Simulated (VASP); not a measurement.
A run of VASP 6.6.1 is set up as follows.

The input INCAR:

```
PREC = Accurate
ENCUT = 600
EDIFF = 1E-6
ISMEAR = 0
SIGMA = 0.2
LREAL = False
LASPH = True
NELM = 80
ALGO = Normal
ISIF = 3
LWAVE = False
LCHARG = False
GGA = PE
IBRION = 2
NSW = 80
EDIFFG = -0.025
```

File KPOINTS:

```
Automatic mesh
0
Gamma
  9 9 2
```

POSCAR

```
Al4C
1.0
    3.0881465145     -0.0254289747      0.0589166883
   -1.5660953953      2.7062321005     -0.0199777820
    0.3428858651      0.0637110431     17.2929314342
Al C
8 2
Direct
    0.3087905483      0.6701372205      0.4444010719
    0.3442701371      0.6825174233      0.9422788978
    0.2846753723      0.6474315350      0.1838182606
    0.3458063225      0.6895424930      0.6901753964
    0.6956653671      0.3451787352      0.0598938766
    0.6623920112      0.3482747430      0.5586283471
    0.6714120291      0.3116018963      0.3162659569
    0.6695323376      0.3211446325      0.8102070787
    1.0281687697      0.0177441351      0.4972699577
   -0.0107128950     -0.0335728138      0.9970611563
```

Potentials or basis: VASP PAW PBE potentials, release 64 (Al, C).

Run with:

```bash
$ cat potpaw_PBE.64/Al/POTCAR potpaw_PBE.64/C/POTCAR > POTCAR
$ mpirun -np 1 vasp_std > vasp.out
```

Task: Estimate the band gap on the k mesh.

Result: Zero (band 16 reaches 10.54 eV, above the bottom of band 17 at 6.33 eV).

Task: Estimate the relaxed volume.

Result: 14.43 Å³/atom.

Task: Predict the relaxed cell.

Result: a = 3.073 Å, b = 3.073 Å, c = 17.634 Å, α = 90.63°, β = 89.22°, γ = 119.97°.

Task: What does it give for the space group after relaxing (to 0.05 Å)?

Result: C2 (No. 5).

Forces on the atoms (eV/Å):
```
Al  -0.002 -0.009 -0.010
Al  -0.015  0.000 -0.007
Al   0.007  0.007  0.006
Al   0.002  0.003 -0.006
Al   0.012 -0.008  0.014
Al   0.014 -0.008  0.002
Al   0.010  0.022 -0.001
Al  -0.009 -0.009  0.008
C   -0.012 -0.008 -0.005
C   -0.007  0.009 -0.002
```

The PBE cell relaxation behind this (10 atoms in its input) needed 61 min (wall time) on one MPI rank of Intel Xeon Platinum 8259CL (Skylake/Cascade Lake). The host was shared with other jobs, which can slow a run.
